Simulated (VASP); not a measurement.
# RbPd4N3 (P-6m2) in VASP: single point with PBE

Aim: the single point of RbPd4N3 with PBE.

Program: VASP 6.6.1. These are calculated values, not measurements. Logs are shortened: lines on timing, memory, paths and dates and some standing lists are left out, and cuts for length are marked.

### Step 1. The cell of the first run

The structure is hexagonal, space group P-6m2 (No. 187). The conventional cell has a = 3.077 Å, b = 3.077 Å, c = 13.892 Å, α = 90.00°, β = 90.00°, γ = 120.00°. Rb (site symmetry -6m2) has 6 Rb at 3.08 Å and 6 Pd at 3.37 Å within 4.0 Å. Pd (site symmetry 3m) has 3 N at 2.39 Å and 7 Pd at 2.74 to 3.08 Å within 3.2 Å. Within 2.8 Å of Pd (site symmetry 3m) lie 6 N at 2.11 to 2.23 Å and 2 Pd at 2.70 to 2.74 Å. N (site symmetry -6m2) has 6 Pd at 2.23 Å and 12 N at 3.06 to 3.08 Å within 3.1 Å. N (site symmetry 3m) has 6 Pd at 2.11 to 2.39 Å within 2.8 Å.

The cell was generated, and may not be a known phase.

### Step 2. Single point, PBE

Input file INCAR:

```
SYSTEM = RbPd4N3
PREC = Accurate
ENCUT = 600
EDIFF = 1E-6
ISMEAR = 0
SIGMA = 0.15
LREAL = .FALSE.
LASPH = .TRUE.
NELM = 120
ALGO = Normal
ISIF = 2
LWAVE = .FALSE.
LCHARG = .TRUE.
GGA = PE
LELF = .TRUE.
LVHAR = .TRUE.
NBANDS = 42
GGA_COMPAT = .FALSE.
```

Input file KPOINTS:

```
regular mesh
0
G
  4 4 2
  0 0 0
```

Input file POSCAR:

```
RbPd4N3
1.0
    3.0766072205      0.0000000000      0.0000000000
   -1.5383036102      2.6644200104      0.0000000000
    0.0000000000      0.0000000000     13.8923243375
Rb Pd N
1 4 3
Direct
    0.6666666667      0.3333333333      0.0000000000
    0.0000000000      0.0000000000      0.2058533449
    0.0000000000      0.0000000000      0.5972101320
    0.0000000000      0.0000000000      0.4027898680
    0.0000000000      0.0000000000      0.7941466551
    0.6666666667      0.3333333333      0.5000000000
    0.3333333333      0.6666666667      0.3209797695
    0.3333333333      0.6666666667      0.6790202305
```

Potentials or basis: VASP PAW PBE potentials, release 64 (Rb_sv, Pd, N).

Run with:

```console
$ cat potpaw_PBE.64/Rb_sv/POTCAR potpaw_PBE.64/Pd/POTCAR potpaw_PBE.64/N/POTCAR > POTCAR
$ mpirun -np 1 vasp_std > vasp.out
```

OUTCAR:

```text
SYSTEM = RbPd4N3
   PREC = Accurate
   ENCUT = 600
   EDIFF = 1E-6
   ISMEAR = 0
   LREAL = .FALSE.
   LASPH = .TRUE.
   NELM = 120
   ISIF = 2
   GGA = PE

 ion  position               nearest neighbor table
   1  0.667  0.333  0.000-   2 3.37   5 3.37   2 3.37   5 3.37   2 3.37   5 3.37   2 4.56   5 4.56
                             2 4.56   5 4.56   2 4.56   5 4.56
   2  0.000  0.000  0.206-   7 2.39   7 2.39   7 2.39   4 2.74   1 3.37   1 3.37   1 3.37   1 4.56
                             1 4.56   1 4.56
   3  0.000  0.000  0.597-   8 2.11   8 2.11   8 2.11   6 2.23   6 2.23   6 2.23   4 2.70   5 2.74

   4  0.000  0.000  0.403-   7 2.11   7 2.11   7 2.11   6 2.23   6 2.23   6 2.23   3 2.70   2 2.74

   5  0.000  0.000  0.794-   8 2.39   8 2.39   8 2.39   3 2.74   1 3.37   1 3.37   1 3.37   1 4.56
                             1 4.56   1 4.56
   6  0.667  0.333  0.500-   3 2.23   4 2.23   3 2.23   4 2.23   3 2.23   4 2.23
   7  0.333  0.667  0.321-   4 2.11   4 2.11   4 2.11   2 2.39   2 2.39   2 2.39
   8  0.333  0.667  0.679-   3 2.11   3 2.11   3 2.11   5 2.39   5 2.39   5 2.39

  LATTYP: Found a hexagonal cell.
 ALAT       =     3.0766072205
 C/A-ratio  =     4.5154689376

  Lattice vectors:

 A1 = (   3.0766072205,   0.0000000000,   0.0000000000)
 A2 = (  -1.5383036102,   2.6644200104,   0.0000000000)
 A3 = (   0.0000000000,   0.0000000000,  13.8923243375)

Analysis of symmetry for initial positions (statically):
=====================================================================
 Subroutine PRICEL returns:
 Original cell was already a primitive cell.

 Routine SETGRP: Setting up the symmetry group for a
 hexagonal supercell.

 Subroutine GETGRP returns: Found 12 space group operations
 (whereof 12 operations were pure point group operations)
 out of a pool of 24 trial point group operations.

The static configuration has the point symmetry D_3h.

Analysis of symmetry for dynamics (positions and initial velocities):
=====================================================================
 Subroutine PRICEL returns:
 Original cell was already a primitive cell.

 Routine SETGRP: Setting up the symmetry group for a
 hexagonal supercell.

 Subroutine GETGRP returns: Found 12 space group operations
 (whereof 12 operations were pure point group operations)
 out of a pool of 24 trial point group operations.

The dynamic configuration has the point symmetry D_3h.

 Subroutine INISYM returns: Found 12 space group operations
 (whereof 12 operations are pure point group operations),
 and found     1 'primitive' translations

----------------------------------------------------------------------------------------

                                     Primitive cell

  volume of cell :     113.8806

  direct lattice vectors                    reciprocal lattice vectors
     3.076607221  0.000000000  0.000000000     0.325033366  0.187658101  0.000000000
    -1.538303610  2.664420010  0.000000000     0.000000000  0.375316202  0.000000000
     0.000000000  0.000000000 13.892324337     0.000000000  0.000000000  0.071982195

  length of vectors
     3.076607221  3.076607220 13.892324337     0.375316202  0.375316202  0.071982195

  position of ions in fractional coordinates (direct lattice)
     0.666666667  0.333333333  0.000000000
     0.000000000  0.000000000  0.205853345
     0.000000000  0.000000000  0.597210132
     0.000000000  0.000000000  0.402789868
     0.000000000  0.000000000  0.794146655
     0.666666667  0.333333333  0.500000000
     0.333333333  0.666666667  0.320979769
     0.333333333  0.666666667  0.679020231

  ion indices of the primitive-cell ions
   primitive index   ion index
                 1           1
                 2           2
                 3           3
                 4           4
                 5           5
                 6           6
                 7           7
                 8           8

----------------------------------------------------------------------------------------

 KPOINTS: regular mesh

Automatic generation of k-mesh.
 Grid dimensions read from file:
 generate k-points for:    4    4    2

 Generating k-lattice:

  Cartesian coordinates                     Fractional coordinates (reciprocal lattice)
     0.081258341  0.046914525  0.000000000     0.250000000  0.000000000  0.000000000
     0.000000000  0.093829051  0.000000000     0.000000000  0.250000000  0.000000000
     0.000000000  0.000000000  0.035991098     0.000000000  0.000000000  0.500000000

  Length of vectors
     0.093829051  0.093829051  0.035991098

  Shift w.r.t. Gamma in fractional coordinates (k-lattice)
     0.000000000  0.000000000  0.000000000

 Subroutine IBZKPT returns following result:
 ===========================================

 Found      8 irreducible k-points:

 Following reciprocal coordinates:
            Coordinates               Weight
  0.000000  0.000000  0.000000      1.000000
  0.250000  0.000000  0.000000      6.000000
  0.500000  0.000000  0.000000      3.000000
  0.250000  0.250000  0.000000      6.000000
  0.000000  0.000000  0.500000      1.000000
  0.250000  0.000000  0.500000      6.000000
  0.500000  0.000000  0.500000      3.000000
  0.250000  0.250000  0.500000      6.000000
   k-points           NKPTS =      8   k-points in BZ     NKDIM =      8   number of bands    NBANDS=     42
   number of dos      NEDOS =    301   number of ions     NIONS =      8
   total plane-waves  NPLWV =  87808
   dimension x,y,z NGX =    28 NGY =   28 NGZ =  112
   dimension x,y,z NGXF=    56 NGYF=   56 NGZF=  224
   ions per type =               1   4   3
   NGX,Y,Z   is equivalent  to a cutoff of  15.13, 15.13, 13.40 a.u.
   NGXF,Y,Z  is equivalent  to a cutoff of  30.26, 30.26, 26.81 a.u.
 SYSTEM =  RbPd4N3
   PREC   = accura    normal or accurate (medium, high low for compatibility)
   ISTART =      0    job   : 0-new  1-cont  2-samecut
   ICHARG =      2    charge: 1-file 2-atom 10-const
   ISPIN  =      1    spin polarized calculation?
   LNONCOLLINEAR =      F non collinear calculations
   LSORBIT =      F    spin-orbit coupling
   LASPH  =      T    aspherical Exc in radial PAW
   ENCUT  =  600.0 eV  44.10 Ry    6.64 a.u.   6.14  6.14 27.75*2*pi/ulx,y,z
   NELM   =    120;   NELMIN=  2; NELMDL= -5     # of ELM steps
   EDIFF  = 0.1E-05   stopping-criterion for ELM
   LREAL  =      F    real-space projection
[... 7 lines left out ...]
   TEBEG  =    0.0;   TEEND  =   0.0 temperature during run
   PSTRESS=    0.0 pullay stress
   NELECT =      64.0000    total number of electrons
   NUPDOWN=      -1.0000    fix difference up-down
   EMIN   =  10.00;   EMAX   =-10.00  energy-range for DOS
   EFERMI =   0.00;   METHOD = LEGACY
   ISMEAR =     0;   SIGMA  =   0.15  broadening in eV -4-tet -1-fermi 0-gaus
   EFERMI_NEDOS =   21; number of points for ismear=-14 and -15
   IALGO  =     38    algorithm
   IMIX   =      4    mixing-type and parameters
     AMIX     =   0.40;   BMIX     =  1.00
     AMIX_MAG =   1.60;   BMIX_MAG =  1.00
  volume/ion in A,a.u.               =      14.24        96.06
  Fermi-wavevector in a.u.,A,eV,Ry     =   1.350988  2.552998 24.832939  1.825170
  Thomas-Fermi vector in A             =   2.478447
   LORBIT       =      0    0 simple, 1 ext, 2 COOP (PROOUT), +10 PAW based schemes
   GGA     = PE    functional components
   LHFCALC =     F    Hartree Fock is set to
   AEXX    =    0.0000 exact exchange contribution
   IVDW    =     0    specifies the selected vdW correction
   LEPSILON=     F    determine dielectric tensor
   LRPA    =     F    only Hartree local field effects (RPA)
 non-spin polarized calculation
 Gauss-broadening in eV      SIGMA  =   0.15
  energy-cutoff  :      600.00
  volume of cell :      113.88
 maximum number of plane-waves:      3832
 NGX is ok and might be reduce to    28

 number of electron      64.0000001 magnetization

 Free energy of the ion-electron system (eV)
  ---------------------------------------------------
  ext. energy  EPLUGINS =         0.00000000
  ---------------------------------------------------
  free energy    TOTEN  =       -39.16061667 eV

  energy without entropy =      -39.12794354  energy(sigma->0) =      -39.14428010

 E-fermi :   7.1179     XC(G=0): -11.7196

 val. band max:        7.0312666325   @ k =   0.2500   0.2500   0.5000
 cond. band min:       7.2838947684   @ k =   0.0000   0.0000   0.0000
 fundamental gap:      0.2526281360
 Fermi energy:         7.1179122364

 k-point     1 :       0.0000    0.0000    0.0000
  band No.  band energies     occupation
      1     -22.3493      2.00000
      2      -8.7147      2.00000
      3      -8.1157      2.00000
      4      -7.0549      2.00000
      5      -6.2261      2.00000
      6      -4.4035      2.00000
[... 34 lines left out ...]
     41      12.7936      0.00000
     42      12.7953      0.00000

 k-point     2 :       0.2500    0.0000    0.0000
  band No.  band energies     occupation
      1     -21.9791      2.00000
      2      -8.0049      2.00000
      3      -7.7081      2.00000
      4      -7.1012      2.00000
      5      -6.4402      2.00000
      6      -5.8032      2.00000
[... 34 lines left out ...]
     41      12.6759      0.00000
     42      13.9749      0.00000

 k-point     3 :       0.5000    0.0000    0.0000
  band No.  band energies     occupation
      1     -21.5634      2.00000
      2      -8.0872      2.00000
      3      -7.4665      2.00000
      4      -7.2963      2.00000
      5      -6.7706      2.00000
      6      -5.3181      2.00000
[... 34 lines left out ...]
     41      11.6734      0.00000
     42      14.4158      0.00000

 k-point     4 :       0.2500    0.2500    0.0000
  band No.  band energies     occupation
      1     -21.5673      2.00000
      2      -7.4789      2.00000
      3      -7.3087      2.00000
      4      -7.2967      2.00000
      5      -6.9745      2.00000
      6      -6.1558      2.00000
[... 34 lines left out ...]
     41      12.8938      0.00000
     42      12.9875      0.00000

 k-point     5 :       0.0000    0.0000    0.5000
  band No.  band energies     occupation
      1     -22.3493      2.00000
      2      -8.7154      2.00000
      3      -8.1134      2.00000
      4      -7.0588      2.00000
      5      -6.2232      2.00000
      6      -4.4034      2.00000
[... 34 lines left out ...]
     41      12.7801      0.00000
     42      12.7937      0.00000

 k-point     6 :       0.2500    0.0000    0.5000
  band No.  band energies     occupation
      1     -21.9791      2.00000
      2      -8.0051      2.00000
      3      -7.7077      2.00000
      4      -7.1013      2.00000
      5      -6.4403      2.00000
      6      -5.8031      2.00000
[... 34 lines left out ...]
     41      12.6884      0.00000
     42      14.3382      0.00000

 k-point     7 :       0.5000    0.0000    0.5000
  band No.  band energies     occupation
      1     -21.5634      2.00000
      2      -8.0872      2.00000
      3      -7.4667      2.00000
      4      -7.2960      2.00000
      5      -6.7708      2.00000
      6      -5.3180      2.00000
[... 34 lines left out ...]
     41      11.7939      0.00000
     42      14.0192      0.00000

 k-point     8 :       0.2500    0.2500    0.5000
  band No.  band energies     occupation
      1     -21.5673      2.00000
      2      -7.4789      2.00000
      3      -7.3090      2.00000
      4      -7.2965      2.00000
      5      -6.9745      2.00000
      6      -6.1558      2.00000
[... 34 lines left out ...]
     41      12.9623      0.00000
     42      12.9818      0.00000

------------------------ aborting loop because EDIFF is reached ----------------------------------------

  FORCE on cell =-STRESS in cart. coord.  units (eV):
  Direction    XX          YY          ZZ          XY          YZ          ZX
  --------------------------------------------------------------------------------------
  -------------------------------------------------------------------------------------
  Total       -0.3633549     -0.3633549      0.0601681     -0.0000000      0.0000000      0.0000000
  in kB       -5.1120128     -5.1120128      0.8465002     -0.0000000      0.0000000      0.0000000
  external PRESSURE =      -3.1258418 kB  Pullay stress =       0.0000000 kB

 VOLUME and BASIS-vectors are now :
 -----------------------------------------------------------------------------
  energy-cutoff  :      600.00
  volume of cell :      113.88
      direct lattice vectors                 reciprocal lattice vectors
     3.076607221  0.000000000  0.000000000     0.325033366  0.187658101  0.000000000
    -1.538303610  2.664420010  0.000000000     0.000000000  0.375316202  0.000000000
     0.000000000  0.000000000 13.892324337     0.000000000  0.000000000  0.071982195

 POSITION                                       TOTAL-FORCE (eV/Angst)
 -----------------------------------------------------------------------------------
      1.53830      0.88814      0.00000        -0.000000      0.000000      0.000000
      0.00000      0.00000      2.85978         0.000000      0.000000      0.055367
      0.00000      0.00000      8.29664         0.000000      0.000000     -0.045152
      0.00000      0.00000      5.59569        -0.000000      0.000000      0.045152
      0.00000      0.00000     11.03254         0.000000      0.000000     -0.055367
      1.53830      0.88814      6.94616         0.000000     -0.000000      0.000000
     -0.00000      1.77628      4.45916        -0.000000     -0.000000     -0.025104
     -0.00000      1.77628      9.43317         0.000000      0.000000      0.025104
 -----------------------------------------------------------------------------------
    total drift:                               -0.000000      0.000000      0.000000

  FREE ENERGIE OF THE ION-ELECTRON SYSTEM (eV)
  ---------------------------------------------------
  free  energy   TOTEN  =       -39.1606166716 eV

  energy  without entropy=      -39.1279435355  energy(sigma->0) =      -39.14428010
```

Wall time 2 min (1 thread of Intel Xeon (Emerald Rapids), shared host); peak memory 0.3 GiB.

Results:

| Item | Value |
| --- | --- |
| Free energy | -39.1606 eV |
| Pressure | -0.3 GPa |
| Largest force | 0.055 eV/Å |
| Band gap on the k mesh | zero (bands 32 and 33 overlap by 0.30 eV) |

Forces in eV/Å, atoms in the order of the input:
```
Rb   0.000  0.000  0.000
Pd   0.000  0.000  0.055
Pd   0.000  0.000 -0.045
Pd   0.000  0.000  0.045
Pd   0.000  0.000 -0.055
N    0.000  0.000  0.000
N    0.000  0.000 -0.025
N    0.000  0.000  0.025
```

Levels at points of the mesh, in eV from the Fermi level:
```tsv
k point	band 29	band 30	band 31	band 32	band 33	band 34	band 35	band 36
(0.00, 0.00, 0.00)	-1.33	-1.04	-0.58	-0.39	-0.39	0.17	1.34	1.34
(0.50, 0.00, 0.00)	-0.99	-0.83	-0.61	-0.56	0.64	0.93	1.07	1.59
(0.00, 0.00, 0.50)	-1.33	-1.33	-0.39	-0.39	-0.21	-0.19	1.34	1.34
(0.50, 0.00, 0.50)	-0.89	-0.85	-0.61	-0.56	0.72	0.94	1.01	1.65
```

Caveat: the k points lie up to 0.59 Å⁻¹ apart.

The gap in the log of VASP goes by the Fermi energy; the results here count the filled bands.